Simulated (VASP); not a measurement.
LuAlN2:

```
Al Lu N
1.0
     1.57002    0.90645    5.06199
    -1.57002    0.90645    5.06199
     0.00000   -1.81290    5.06199
Al Lu N
1 1 2
Direct
  0.00000 0.00000 0.00000
  0.50000 0.50000 0.50000
  0.25952 0.25952 0.25952
  0.74048 0.74048 0.74048
```

Base run:

| Quantity | Value |
| --- | --- |
| Program | VASP 6.6.1 |
| Functional | PBEsol |
| Potentials or basis | VASP PAW PBE potentials, release 64 (Al, Lu, N) |
| Cutoff | 600 eV |
| k mesh | 6 × 6 × 6 |
| Occupations | gaussian, width 0.2 eV |
| Spin | no spin polarisation |

Its results: band gap on the k mesh 0.50 eV (least direct gap 2.03 eV); pressure -1.4 GPa; largest force 0.034 eV/Å.

Q: The run is repeated on the same cell with these changes: functional from PBEsol to r2SCAN; cutoff from 600 eV to 660 eV; occupations from gaussian, width 0.2 eV to gaussian, width 0.01 eV. What comes out?

A: Band gap on the k mesh 1.05 eV (least direct gap 2.62 eV); pressure 1.1 GPa; largest force 0.131 eV/Å.

Caveats: the PAW data sets were made with another functional, which shifts forces and pressure a little; spin-orbit coupling is left out, which moves the levels of the heavy elements; semilocal functionals underestimate gaps, and a narrow one can read as zero (at least some runs).

A k mesh can miss the band edges.

Wall time of the runs with 4 atoms in the input: PBEsol single point, 2.9 min; r2SCAN single point, 9.2 min. They ran on one MPI rank of Intel Xeon 8481C. Launch command: `mpirun -np 1 vasp_std > vasp.out`. Each time covers all that its run computed. The hosts were shared with other jobs.
